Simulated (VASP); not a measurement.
# CoTeW (Pmmn) in VASP: single point with PBE

Aim: the single point of CoTeW with PBE.

Program: VASP 6.6.1. These are calculated values, not measurements. Logs are shortened: lines on timing, memory, paths and dates and some standing lists are left out, and cuts for length are marked.

### 1 The cell of the first run

It takes space group Pmmn (No. 59, orthorhombic). Conventional cell: a = 5.055 Å, b = 5.247 Å, c = 8.849 Å, α = 90.00°, β = 90.00°, γ = 90.00°. Within 4.1 Å of W (site symmetry mm2) lie 4 Co at 3.06 to 3.52 Å and 4 W at 3.75 Å and 1 Te at 4.10 Å. Te (site symmetry mm2) has 4 Co at 3.42 to 3.64 Å and 4 Te at 3.65 Å and 1 W at 4.10 Å within 4.5 Å. Co (site symmetry mm2) has 4 W at 3.06 to 3.52 Å and 4 Te at 3.42 to 3.64 Å within 4.0 Å.

### 2 Single point, PBE

INCAR reads:

```
SYSTEM = CoTeW
ALGO = Normal ; EDIFF = 1E-7
ENCUT = 520 ; GGA = PE
ISIF = 2 ; ISMEAR = 0
LASPH = .TRUE. ; LCHARG = .TRUE.
LELF = .TRUE. ; LREAL = .FALSE.
LVHAR = .TRUE. ; LWAVE = .FALSE.
NBANDS = 38 ; NELM = 100
PREC = Accurate ; SIGMA = 0.0442
```

KPOINTS reads:

```
k-points
0
G
  7 7 4
  0 0 0
```

POSCAR reads:

```
CoTeW
1.0
    5.2465680000      0.0000000000      0.0000000000
    0.0000000000      5.0552460000      0.0000000000
    0.0000000000      0.0000000000      8.8488810000
W Te Co
2 2 2
Direct
    0.0000000000      0.0000000000      0.5498000000
    0.5000000000      0.5000000000      0.4502000000
    0.0000000000      0.0000000000      0.0127000000
    0.5000000000      0.5000000000      0.9873000000
    0.0000000000      0.5000000000      0.2725000000
    0.5000000000      0.0000000000      0.7275000000
```

Potentials or basis: VASP PAW PBE potentials, release 64 (W_sv, Te, Co).

Launch:

```console
cat potpaw_PBE.64/W_sv/POTCAR potpaw_PBE.64/Te/POTCAR potpaw_PBE.64/Co/POTCAR > POTCAR
mpirun -np 1 vasp_std > vasp.out
```

OUTCAR:

```text
SYSTEM = CoTeW
   EDIFF = 1E-7
   ENCUT = 520
   GGA = PE
   ISIF = 2
   ISMEAR = 0
   LASPH = .TRUE.
   LREAL = .FALSE.
   NELM = 100
   PREC = Accurate

 ion  position               nearest neighbor table
   1  0.000  0.000  0.550-   6 3.06   6 3.06
   2  0.500  0.500  0.450-   5 3.06   5 3.06
   3  0.000  0.000  0.013-   4 3.65   4 3.65   4 3.65   4 3.65
   4  0.500  0.500  0.987-   3 3.65   3 3.65   3 3.65   3 3.65
   5  0.000  0.500  0.273-   2 3.06   2 3.06
   6  0.500  0.000  0.727-   1 3.06   1 3.06

  LATTYP: Found a simple orthorhombic cell.
 ALAT       =     5.0552460000
 B/A-ratio  =     1.0378462294
 C/A-ratio  =     1.7504352904

  Lattice vectors:

 A1 = (   0.0000000000,  -5.0552460000,   0.0000000000)
 A2 = (   5.2465680000,   0.0000000000,   0.0000000000)
 A3 = (   0.0000000000,   0.0000000000,   8.8488810000)

Analysis of symmetry for initial positions (statically):
=====================================================================
 Subroutine PRICEL returns:
 Original cell was already a primitive cell.

 Routine SETGRP: Setting up the symmetry group for a
 simple orthorhombic supercell.

 Subroutine GETGRP returns: Found  8 space group operations
 (whereof  4 operations were pure point group operations)
 out of a pool of  8 trial point group operations.

The static configuration has the point symmetry C_2v.
 The point group associated with its full space group is D_2h.

Analysis of symmetry for dynamics (positions and initial velocities):
=====================================================================
 Subroutine PRICEL returns:
 Original cell was already a primitive cell.

 Routine SETGRP: Setting up the symmetry group for a
 simple orthorhombic supercell.

 Subroutine GETGRP returns: Found  8 space group operations
 (whereof  4 operations were pure point group operations)
 out of a pool of  8 trial point group operations.

The dynamic configuration has the point symmetry C_2v.
 The point group associated with its full space group is D_2h.

 Subroutine INISYM returns: Found  8 space group operations
 (whereof  4 operations are pure point group operations),
 and found     1 'primitive' translations

[... 98 lines left out ...]
   LSORBIT =      F    spin-orbit coupling
   LASPH  =      T    aspherical Exc in radial PAW
   ENCUT  =  520.0 eV  38.22 Ry    6.18 a.u.   9.76  9.40 16.45*2*pi/ulx,y,z
   NELM   =    100;   NELMIN=  2; NELMDL= -5     # of ELM steps
   EDIFF  = 0.1E-06   stopping-criterion for ELM
   LREAL  =      F    real-space projection
   EDIFFG = 0.1E-05   stopping-criterion for IOM
   NSW    =      0    number of steps for IOM
   IBRION =     -1    ionic relax: 0-MD 1-quasi-New 2-CG
   NFREE  =      0    steps in history (QN), initial steepest desc. (CG)
   ISIF   =      2    stress and relaxation
   ISYM   =      2    0-nonsym 1-usesym 2-fastsym
   POTIM  = 0.5000    time-step for ionic-motion
   TEBEG  =    0.0;   TEEND  =   0.0 temperature during run
   PSTRESS=    0.0 pullay stress
   NELECT =      58.0000    total number of electrons
   NUPDOWN=      -1.0000    fix difference up-down
   EMIN   =  10.00;   EMAX   =-10.00  energy-range for DOS
   EFERMI =   0.00;   METHOD = LEGACY
   ISMEAR =     0;   SIGMA  =   0.04  broadening in eV -4-tet -1-fermi 0-gaus
   EFERMI_NEDOS =   21; number of points for ismear=-14 and -15
   IALGO  =     38    algorithm
   IMIX   =      4    mixing-type and parameters
     AMIX     =   0.40;   BMIX     =  1.00
     AMIX_MAG =   1.60;   BMIX_MAG =  1.00
  volume/ion in A,a.u.               =      39.12       263.97
  Fermi-wavevector in a.u.,A,eV,Ry     =   1.027343  1.941397 14.360049  1.055434
  Thomas-Fermi vector in A             =   2.161283
   LORBIT       =      0    0 simple, 1 ext, 2 COOP (PROOUT), +10 PAW based schemes
   GGA     = PE    functional components
   LHFCALC =     F    Hartree Fock is set to
   AEXX    =    0.0000 exact exchange contribution
   IVDW    =     0    specifies the selected vdW correction
   LEPSILON=     F    determine dielectric tensor
   LRPA    =     F    only Hartree local field effects (RPA)
 non-spin polarized calculation
 Gauss-broadening in eV      SIGMA  =   0.04
  energy-cutoff  :      520.00
  volume of cell :      234.70
 maximum number of plane-waves:      6349
 NGX is ok and might be reduce to    40
   NGX = 19   NGY = 19   NGZ = 33

 number of electron      57.9999990 magnetization

 Free energy of the ion-electron system (eV)
  ---------------------------------------------------
  ext. energy  EPLUGINS =         0.00000000
  ---------------------------------------------------
  free energy    TOTEN  =       -27.36378924 eV

  energy without entropy =      -27.34864204  energy(sigma->0) =      -27.35621564

 E-fermi :   1.9691     XC(G=0):  -8.2551

 val. band max:        1.9676062345   @ k =   0.2857   0.1429   0.5000
 cond. band min:       1.9699444162   @ k =   0.1429   0.4286   0.0000
 fundamental gap:      0.0023381817
 Fermi energy:         1.9690531728

 k-point     1 :       0.0000    0.0000    0.0000
  band No.  band energies     occupation
      1     -72.9291      2.00000
      2     -72.9281      2.00000
      3     -37.0172      2.00000
      4     -37.0162      2.00000
      5     -37.0106      2.00000
      6     -36.9899      2.00000
[... 973 lines left out ...]
     37       2.6553      0.00000
     38       2.8084      0.00000

 [... further k-points ...]

------------------------ aborting loop because EDIFF is reached ----------------------------------------

  FORCE on cell =-STRESS in cart. coord.  units (eV):
  Direction    XX          YY          ZZ          XY          YZ          ZX
  --------------------------------------------------------------------------------------
  -------------------------------------------------------------------------------------
  Total      -32.0912399    -22.3946774    -24.4062814      0.0000000      0.0000000      0.0000000
  in kB     -219.0741447   -152.8795646   -166.6119859      0.0000000      0.0000000      0.0000000
  external PRESSURE =    -179.5218984 kB  Pullay stress =       0.0000000 kB

 VOLUME and BASIS-vectors are now :
 -----------------------------------------------------------------------------
  energy-cutoff  :      520.00
  volume of cell :      234.70
      direct lattice vectors                 reciprocal lattice vectors
     5.246568000  0.000000000  0.000000000     0.190600789  0.000000000  0.000000000
     0.000000000  5.055246000  0.000000000     0.000000000  0.197814310  0.000000000
     0.000000000  0.000000000  8.848881000     0.000000000  0.000000000  0.113008639

 POSITION                                       TOTAL-FORCE (eV/Angst)
 -----------------------------------------------------------------------------------
      0.00000      0.00000      4.86511         0.000000      0.000000     -0.412649
      2.62328      2.52762      3.98377         0.000000      0.000000      0.412649
      0.00000      0.00000      0.11238         0.000000      0.000000     -0.108929
      2.62328      2.52762      8.73650         0.000000      0.000000      0.108929
      0.00000      2.52762      2.41132         0.000000      0.000000      1.512181
      2.62328      0.00000      6.43756         0.000000      0.000000     -1.512181
 -----------------------------------------------------------------------------------
    total drift:                               -0.000000      0.000000      0.000000

  FREE ENERGIE OF THE ION-ELECTRON SYSTEM (eV)
  ---------------------------------------------------
  free  energy   TOTEN  =       -27.3637892409 eV

  energy  without entropy=      -27.3486420354  energy(sigma->0) =      -27.35621564
```

Wall time 8.3 min (1 thread of Intel Xeon Platinum 8488C (Sapphire Rapids), shared host); peak memory 0.58 GiB.

What came out:

| Item | Value |
| --- | --- |
| Free energy | -27.3638 eV |
| Pressure | -18.0 GPa |
| Largest force | 1.512 eV/Å |
| Band gap on the k mesh | zero (bands 29 and 30 overlap by 0.34 eV) |

Forces in eV/Å, atoms in the order of the input:
```
W    0.000  0.000 -0.413
W    0.000  0.000  0.413
Te   0.000  0.000 -0.109
Te   0.000  0.000  0.109
Co   0.000  0.000  1.512
Co   0.000  0.000 -1.512
```

Stress tensor (GPa, compression positive):
```
-21.91   0.00   0.00
  0.00 -15.29   0.00
  0.00   0.00 -16.66
```

Caveat: the stress differs along the axes, from -22 to -15 GPa; spin-orbit coupling is left out, which moves the levels of the heavy elements; the run has no spin polarisation; forces of over 1 eV/Å act on the atoms, so gaps and moduli don't describe the material at rest. Spin polarisation is off, so any magnetic state and its effect on volume and gap are missing.
